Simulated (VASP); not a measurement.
# TiNbTe3 (P-31m) in VASP: a series of runs

The runs below take TiNbTe3 through single point, with PBE.

Everything below comes from runs of VASP 6.6.1. Logs are shortened: lines on timing, memory, paths and dates and some standing lists are left out, and cuts for length are marked.

## (1) The cell of the first run

Symmetry: P-31m, No. 162, trigonal system. Conventional cell: a = 6.682 Å, b = 6.682 Å, c = 6.614 Å, α = 90.00°, β = 90.00°, γ = 120.00°. Ti (site symmetry -3m) has 6 Te at 2.75 Å and 2 Ti at 3.31 Å within 3.6 Å. Within 3.9 Å of Ti (site symmetry -3m) lie 6 Te at 2.86 Å and 2 Ti at 3.31 Å and 6 Nb at 3.86 Å. Within 3.7 Å of Nb (site symmetry 32) lie 6 Te at 2.82 Å. Within 3.6 Å of Te (site symmetry m) lie 2 Ti at 2.75 to 2.86 Å and 2 Nb at 2.82 Å.

## (2) Single point, PBE

Contents of INCAR:

```
PREC = Accurate
ENCUT = 500
EDIFF = 1E-6
ISMEAR = 0
SIGMA = 0.2
LREAL = F
LASPH = T
NELM = 120
ALGO = Normal
ISIF = 2
LWAVE = F
LCHARG = F
GGA = PE
NBANDS = 54
GGA_COMPAT = F
```

Contents of KPOINTS:

```
Automatic mesh
0
Gamma
  3 3 3
```

Contents of POSCAR:

```
TiNbTe3
1.0
    6.6824425474      0.0000000000      0.0000000000
   -3.3412212737      5.7871650053      0.0000000000
    0.0000000000      0.0000000000      6.6136902501
Ti Nb Te
2 2 6
Direct
    0.0000000000      0.0000000000      0.5000000000
    0.0000000000      0.0000000000      0.0000000000
    0.6666666667      0.3333333333      0.0000000000
    0.3333333333      0.6666666667      0.0000000000
    0.0000000000      0.6616522464      0.7361853875
    0.6616522464      0.0000000000      0.7361853875
    0.6616522464      0.6616522464      0.2638146125
    0.3383477536      0.0000000000      0.2638146125
    0.3383477536      0.3383477536      0.7361853875
    0.0000000000      0.3383477536      0.2638146125
```

Potentials or basis: VASP PAW PBE potentials, release 64 (Ti_sv, Nb_sv, Te).

Started as:

```
$ cat potpaw_PBE.64/Ti_sv/POTCAR potpaw_PBE.64/Nb_sv/POTCAR potpaw_PBE.64/Te/POTCAR > POTCAR
$ mpirun -np 1 vasp_std > vasp.out
```

OUTCAR:

```text
PREC = Accurate
   ENCUT = 500
   EDIFF = 1E-6
   ISMEAR = 0
   LREAL = F
   LASPH = T
   NELM = 120
   ISIF = 2
   GGA = PE

 ion  position               nearest neighbor table
   1  0.000  0.000  0.500-   5 2.75   7 2.75   9 2.75  10 2.75   6 2.75   8 2.75
   2  0.000  0.000  0.000-   5 2.86   7 2.86   9 2.86  10 2.86   6 2.86   8 2.86
   3  0.667  0.333  0.000-   6 2.82  10 2.82   8 2.82   5 2.82   7 2.82   9 2.82
   4  0.333  0.667  0.000-   8 2.82   5 2.82   6 2.82  10 2.82   9 2.82   7 2.82
   5  0.000  0.662  0.736-   1 2.75   4 2.82   3 2.82   2 2.86
   6  0.662  0.000  0.736-   1 2.75   3 2.82   4 2.82   2 2.86
   7  0.662  0.662  0.264-   1 2.75   3 2.82   4 2.82   2 2.86
   8  0.338  0.000  0.264-   1 2.75   4 2.82   3 2.82   2 2.86
   9  0.338  0.338  0.736-   1 2.75   4 2.82   3 2.82   2 2.86
  10  0.000  0.338  0.264-   1 2.75   3 2.82   4 2.82   2 2.86

  LATTYP: Found a hexagonal cell.
 ALAT       =     6.6824425474
 C/A-ratio  =     0.9897115019

  Lattice vectors:

 A1 = (   6.6824425474,   0.0000000000,   0.0000000000)
 A2 = (  -3.3412212737,   5.7871650053,   0.0000000000)
 A3 = (   0.0000000000,   0.0000000000,   6.6136902501)

Analysis of symmetry for initial positions (statically):
=====================================================================
 Subroutine PRICEL returns:
 Original cell was already a primitive cell.

 Routine SETGRP: Setting up the symmetry group for a
 hexagonal supercell.

 Subroutine GETGRP returns: Found 12 space group operations
 (whereof 12 operations were pure point group operations)
 out of a pool of 24 trial point group operations.

The static configuration has the point symmetry D_3d.

Analysis of symmetry for dynamics (positions and initial velocities):
=====================================================================
 Subroutine PRICEL returns:
 Original cell was already a primitive cell.

 Routine SETGRP: Setting up the symmetry group for a
 hexagonal supercell.

 Subroutine GETGRP returns: Found 12 space group operations
 (whereof 12 operations were pure point group operations)
 out of a pool of 24 trial point group operations.

The dynamic configuration has the point symmetry D_3d.

 Subroutine INISYM returns: Found 12 space group operations
 (whereof 12 operations are pure point group operations),
 and found     1 'primitive' translations

----------------------------------------------------------------------------------------

                                     Primitive cell

  volume of cell :     255.7673

  direct lattice vectors                    reciprocal lattice vectors
     6.682442547  0.000000000  0.000000000     0.149645881  0.086398089  0.000000000
    -3.341221274  5.787165005  0.000000000     0.000000000  0.172796179  0.000000000
     0.000000000  0.000000000  6.613690250     0.000000000  0.000000000  0.151201517

  length of vectors
     6.682442547  6.682442547  6.613690250     0.172796179  0.172796179  0.151201517

  position of ions in fractional coordinates (direct lattice)
     0.000000000  0.000000000  0.500000000
     0.000000000  0.000000000  0.000000000
     0.666666667  0.333333333  0.000000000
     0.333333333  0.666666667  0.000000000
     1.000000000  0.661652246  0.736185388
     0.661652246  0.000000000  0.736185388
     0.661652246  0.661652246  0.263814612
     0.338347754  0.000000000  0.263814612
     0.338347754  0.338347754  0.736185388
     1.000000000  0.338347754  0.263814612

  ion indices of the primitive-cell ions
   primitive index   ion index
                 1           1
                 2           2
                 3           3
                 4           4
                 5           5
                 6           6
                 7           7
                 8           8
                 9           9
                10          10

----------------------------------------------------------------------------------------

 KPOINTS: Automatic mesh

Automatic generation of k-mesh.
 Grid dimensions read from file:
 generate k-points for:    3    3    3

 Generating k-lattice:

  Cartesian coordinates                     Fractional coordinates (reciprocal lattice)
     0.049881960  0.028799363  0.000000000     0.333333333  0.000000000  0.000000000
     0.000000000  0.057598726  0.000000000     0.000000000  0.333333333  0.000000000
     0.000000000  0.000000000  0.050400506     0.000000000  0.000000000  0.333333333

  Length of vectors
     0.057598726  0.057598726  0.050400506

  Shift w.r.t. Gamma in fractional coordinates (k-lattice)
     0.000000000  0.000000000  0.000000000

 Subroutine IBZKPT returns following result:
 ===========================================

 Found      7 irreducible k-points:

 Following reciprocal coordinates:
            Coordinates               Weight
  0.000000  0.000000  0.000000      1.000000
  0.333333 -0.000000  0.000000      6.000000
  0.333333  0.333333  0.000000      2.000000
  0.000000  0.000000  0.333333      2.000000
  0.333333 -0.000000  0.333333     12.000000
  0.333333  0.333333  0.333333      2.000000
 -0.333333 -0.333333  0.333333      2.000000
   k-points           NKPTS =      7   k-points in BZ     NKDIM =      7   number of bands    NBANDS=     54
   number of dos      NEDOS =    301   number of ions     NIONS =     10
   total plane-waves  NPLWV = 120000
   dimension x,y,z NGX =    50 NGY =   50 NGZ =   48
   dimension x,y,z NGXF=   100 NGYF=  100 NGZF=   96
   ions per type =               2   2   6
   NGX,Y,Z   is equivalent  to a cutoff of  12.44, 12.44, 12.07 a.u.
   NGXF,Y,Z  is equivalent  to a cutoff of  24.88, 24.88, 24.13 a.u.
 SYSTEM =  unknown system
   PREC   = accura    normal or accurate (medium, high low for compatibility)
   ISTART =      0    job   : 0-new  1-cont  2-samecut
   ICHARG =      2    charge: 1-file 2-atom 10-const
   ISPIN  =      1    spin polarized calculation?
   LNONCOLLINEAR =      F non collinear calculations
   LSORBIT =      F    spin-orbit coupling
   LASPH  =      T    aspherical Exc in radial PAW
   ENCUT  =  500.0 eV  36.75 Ry    6.06 a.u.  12.18 12.18 12.06*2*pi/ulx,y,z
   NELM   =    120;   NELMIN=  2; NELMDL= -5     # of ELM steps
   EDIFF  = 0.1E-05   stopping-criterion for ELM
   LREAL  =      F    real-space projection
   EDIFFG = 0.1E-04   stopping-criterion for IOM
   NSW    =      0    number of steps for IOM
   IBRION =     -1    ionic relax: 0-MD 1-quasi-New 2-CG
   NFREE  =      0    steps in history (QN), initial steepest desc. (CG)
   ISIF   =      2    stress and relaxation
   ISYM   =      2    0-nonsym 1-usesym 2-fastsym
   POTIM  = 0.5000    time-step for ionic-motion
   TEBEG  =    0.0;   TEEND  =   0.0 temperature during run
   PSTRESS=    0.0 pullay stress
   NELECT =      86.0000    total number of electrons
   NUPDOWN=      -1.0000    fix difference up-down
   EMIN   =  10.00;   EMAX   =-10.00  energy-range for DOS
   EFERMI =   0.00;   METHOD = LEGACY
   ISMEAR =     0;   SIGMA  =   0.20  broadening in eV -4-tet -1-fermi 0-gaus
   EFERMI_NEDOS =   21; number of points for ismear=-14 and -15
   IALGO  =     38    algorithm
   IMIX   =      4    mixing-type and parameters
     AMIX     =   0.40;   BMIX     =  1.00
     AMIX_MAG =   1.60;   BMIX_MAG =  1.00
  volume/ion in A,a.u.               =      25.58       172.60
  Fermi-wavevector in a.u.,A,eV,Ry     =   1.138394  2.151253 17.632352  1.295941
  Thomas-Fermi vector in A             =   2.275099
   LORBIT       =      0    0 simple, 1 ext, 2 COOP (PROOUT), +10 PAW based schemes
   GGA     = PE    functional components
   LHFCALC =     F    Hartree Fock is set to
   AEXX    =    0.0000 exact exchange contribution
   IVDW    =     0    specifies the selected vdW correction
   LEPSILON=     F    determine dielectric tensor
   LRPA    =     F    only Hartree local field effects (RPA)
 non-spin polarized calculation
 Gauss-broadening in eV      SIGMA  =   0.20
  energy-cutoff  :      500.00
  volume of cell :      255.77
 maximum number of plane-waves:      6505
 NGX is ok and might be reduce to    50

 number of electron      86.0000005 magnetization

 Free energy of the ion-electron system (eV)
  ---------------------------------------------------
  ext. energy  EPLUGINS =         0.00000000
  ---------------------------------------------------
  free energy    TOTEN  =       -60.10963478 eV

  energy without entropy =      -59.94199950  energy(sigma->0) =      -60.02581714

 E-fermi :   8.0988     XC(G=0): -10.2039

 val. band max:        7.9905177117   @ k =   0.3333  -0.0000   0.0000
 cond. band min:       8.1359897842   @ k =   0.0000   0.0000   0.0000
 fundamental gap:      0.1454720725
 Fermi energy:         8.0988442731

 k-point     1 :       0.0000    0.0000    0.0000
  band No.  band energies     occupation
      1     -49.6628      2.00000
      2     -49.3559      2.00000
      3     -47.4049      2.00000
      4     -47.4011      2.00000
      5     -25.9981      2.00000
      6     -25.9981      2.00000
[... 46 lines left out ...]
     53       9.4497      0.00000
     54       9.5421      0.00000

 k-point     2 :       0.3333   -0.0000    0.0000
  band No.  band energies     occupation
      1     -49.6628      2.00000
      2     -49.3559      2.00000
      3     -47.4041      2.00000
      4     -47.4019      2.00000
      5     -25.9981      2.00000
      6     -25.9981      2.00000
[... 46 lines left out ...]
     53       9.6930      0.00000
     54       9.9169      0.00000

 k-point     3 :       0.3333    0.3333    0.0000
  band No.  band energies     occupation
      1     -49.6628      2.00000
      2     -49.3559      2.00000
      3     -47.4030      2.00000
      4     -47.4030      2.00000
      5     -25.9981      2.00000
      6     -25.9981      2.00000
[... 46 lines left out ...]
     53       9.4830      0.00000
     54       9.8315      0.00000

 k-point     4 :       0.0000    0.0000    0.3333
  band No.  band energies     occupation
      1     -49.6627      2.00000
      2     -49.3559      2.00000
      3     -47.4049      2.00000
      4     -47.4011      2.00000
      5     -25.9980      2.00000
      6     -25.9980      2.00000
[... 46 lines left out ...]
     53       9.7922      0.00000
     54       9.7922      0.00000

 k-point     5 :       0.3333   -0.0000    0.3333
  band No.  band energies     occupation
      1     -49.6627      2.00000
      2     -49.3559      2.00000
      3     -47.4041      2.00000
      4     -47.4019      2.00000
      5     -25.9980      2.00000
      6     -25.9979      2.00000
[... 46 lines left out ...]
     53       9.4709      0.00000
     54       9.9998      0.00000

 k-point     6 :       0.3333    0.3333    0.3333
  band No.  band energies     occupation
      1     -49.6627      2.00000
      2     -49.3559      2.00000
      3     -47.4030      2.00000
      4     -47.4030      2.00000
      5     -25.9980      2.00000
      6     -25.9980      2.00000
[... 46 lines left out ...]
     53      10.0525      0.00000
     54      10.0525      0.00000

 k-point     7 :      -0.3333   -0.3333    0.3333
  band No.  band energies     occupation
      1     -49.6627      2.00000
      2     -49.3559      2.00000
      3     -47.4030      2.00000
      4     -47.4030      2.00000
      5     -25.9980      2.00000
      6     -25.9980      2.00000
[... 46 lines left out ...]
     53       9.6639      0.00000
     54       9.6639      0.00000

------------------------ aborting loop because EDIFF is reached ----------------------------------------

  FORCE on cell =-STRESS in cart. coord.  units (eV):
  Direction    XX          YY          ZZ          XY          YZ          ZX
  --------------------------------------------------------------------------------------
  -------------------------------------------------------------------------------------
  Total       -0.8045961     -0.8045961     -0.5629769      0.0000000      0.0000000      0.0000000
  in kB       -5.0401511     -5.0401511     -3.5266000      0.0000000      0.0000000      0.0000000
  external PRESSURE =      -4.5356341 kB  Pullay stress =       0.0000000 kB

 VOLUME and BASIS-vectors are now :
 -----------------------------------------------------------------------------
  energy-cutoff  :      500.00
  volume of cell :      255.77
      direct lattice vectors                 reciprocal lattice vectors
     6.682442547  0.000000000  0.000000000     0.149645881  0.086398089  0.000000000
    -3.341221274  5.787165005  0.000000000     0.000000000  0.172796179  0.000000000
     0.000000000  0.000000000  6.613690250     0.000000000  0.000000000  0.151201517

 POSITION                                       TOTAL-FORCE (eV/Angst)
 -----------------------------------------------------------------------------------
      0.00000      0.00000      3.30685         0.000000      0.000000      0.000000
      0.00000      0.00000      0.00000         0.000000      0.000000      0.000000
      3.34122      1.92906      0.00000         0.000000      0.000000     -0.000000
     -0.00000      3.85811      0.00000         0.000000      0.000000      0.000000
     -2.21073      3.82909      4.86890         0.005590     -0.009682      0.016495
      4.42145      0.00000      4.86890        -0.011180     -0.000000      0.016495
      2.21073      3.82909      1.74479        -0.005590     -0.009682     -0.016495
      2.26099      0.00000      1.74479         0.011180      0.000000     -0.016495
      1.13049      1.95807      4.86890         0.005590      0.009682      0.016495
     -1.13049      1.95807      1.74479        -0.005590      0.009682     -0.016495
 -----------------------------------------------------------------------------------
    total drift:                                0.000000     -0.000000     -0.000000

  FREE ENERGIE OF THE ION-ELECTRON SYSTEM (eV)
  ---------------------------------------------------
  free  energy   TOTEN  =       -60.1096347838 eV

  energy  without entropy=      -59.9419994994  energy(sigma->0) =      -60.02581714
```

Wall time 3.5 min (1 thread of Intel Xeon (Emerald Rapids), shared host); peak memory 0.38 GiB.

What came out:

```
Free energy            : -60.1096 eV
Pressure               : -0.5 GPa
Largest force          : 0.020 eV/Å
Band gap on the k mesh : zero (filled and empty bands touch)
```

Forces in eV/Å, atoms in the order of the input:
```
Ti   0.000  0.000  0.000
Ti   0.000  0.000  0.000
Nb   0.000  0.000  0.000
Nb   0.000  0.000  0.000
Te   0.006 -0.010  0.016
Te  -0.011  0.000  0.016
Te  -0.006 -0.010 -0.016
Te   0.011  0.000 -0.016
Te   0.006  0.010  0.016
Te  -0.006  0.010 -0.016
```

Caveat: the k points lie up to 0.36 Å⁻¹ apart; spin-orbit coupling is left out, which moves the levels of the heavy elements.

## (3) Single point, PBE

This run uses another cell than the first one, of 25.34 Å³/atom.

Contents of INCAR:

```
ALGO     = Normal         # electronic algorithm
EDIFF    = 1E-6           # SCF threshold, eV
ENCUT    = 500            # plane-wave cutoff, eV
GGA      = PE             # functional
GGA_COMPAT= F            
ISIF     = 2              # what is computed and relaxed
ISMEAR   = 0              # smearing method
LASPH    = T              # aspherical terms in the spheres
LCHARG   = T              # write CHGCAR
LELF     = T              # ELF
LREAL    = F              # projectors in reciprocal space
LVHAR    = T            
LWAVE    = F              # write WAVECAR
NBANDS   = 54             # bands
NELM     = 120            # most SCF steps
PREC     = Accurate       # precision mode
SIGMA    = 0.1            # smearing width, eV
```

Contents of KPOINTS:

```
k-points
0
Gamma
  6 6 6
```

Contents of POSCAR:

```
TiNbTe3
1.0
    6.6705189465      0.0000000000      0.0000000000
   -3.3352594732      5.7768388641      0.0000000000
    0.0000000000      0.0000000000      6.5749243951
Ti Nb Te
2 2 6
Direct
    0.0000000000      0.0000000000      0.5000000000
    0.0000000000      0.0000000000      0.0000000000
    0.6666666667      0.3333333333      0.0000000000
    0.3333333333      0.6666666667      0.0000000000
    0.0000000000      0.6608220446      0.7348968251
    0.6608220446      0.0000000000      0.7348968251
    0.6608220446      0.6608220446      0.2651031749
    0.3391779554      0.0000000000      0.2651031749
    0.3391779554      0.3391779554      0.7348968251
    0.0000000000      0.3391779554      0.2651031749
```

Potentials or basis: VASP PAW PBE potentials, release 64 (Ti_sv, Nb_sv, Te).

Started as:

```
$ cat potpaw_PBE.64/Ti_sv/POTCAR potpaw_PBE.64/Nb_sv/POTCAR potpaw_PBE.64/Te/POTCAR > POTCAR
$ mpirun -np 1 vasp_std > vasp.out
```

It took 9 min on 1 thread of Oxide Virtual Turin-like, shared host; peak memory 0.54 GiB.

The run converged. Its results:

```yaml
Free_energy: -60.1391 eV
Pressure: -0.1 GPa
Largest_force: 0.010 eV/Å
Band_gap_on_the_k_mesh: zero (bands 43 and 44 overlap by 0.39 eV)
```

Forces in eV/Å, atoms in the order of the input:
```
Ti   0.000  0.000  0.000
Ti   0.000  0.000  0.000
Nb   0.000  0.000  0.000
Nb   0.000  0.000  0.000
Te   0.005 -0.009  0.002
Te  -0.010  0.000  0.002
Te  -0.005 -0.009 -0.002
Te   0.010  0.000 -0.002
Te   0.005  0.009  0.002
Te  -0.005  0.009 -0.002
```

Levels at points of the mesh, in eV from the Fermi level:
| k point | band 39 | band 40 | band 41 | band 42 | band 43 | band 44 | band 45 | band 46 | band 47 | band 48 |
| --- | --- | --- | --- | --- | --- | --- | --- | --- | --- | --- |
| (0.00, 0.00, 0.00) | -0.38 | -0.38 | -0.38 | 0.04 | 0.04 | 0.15 | 0.15 | 0.44 | 0.52 | 0.52 |
| (0.50, 0.00, 0.00) | -1.94 | -1.57 | -1.20 | -0.70 | -0.27 | 0.35 | 0.36 | 0.54 | 0.78 | 0.90 |
| (0.00, 0.00, 0.50) | -0.99 | -0.99 | -0.23 | -0.23 | -0.17 | -0.17 | 0.41 | 0.46 | 0.46 | 0.56 |
| (0.50, 0.00, 0.50) | -2.06 | -1.64 | -1.05 | -0.30 | -0.22 | 0.15 | 0.24 | 0.29 | 0.43 | 0.82 |

Caveat: spin-orbit coupling is left out, which moves the levels of the heavy elements.

The gap in the log of VASP goes by the Fermi energy; the results here count the filled bands.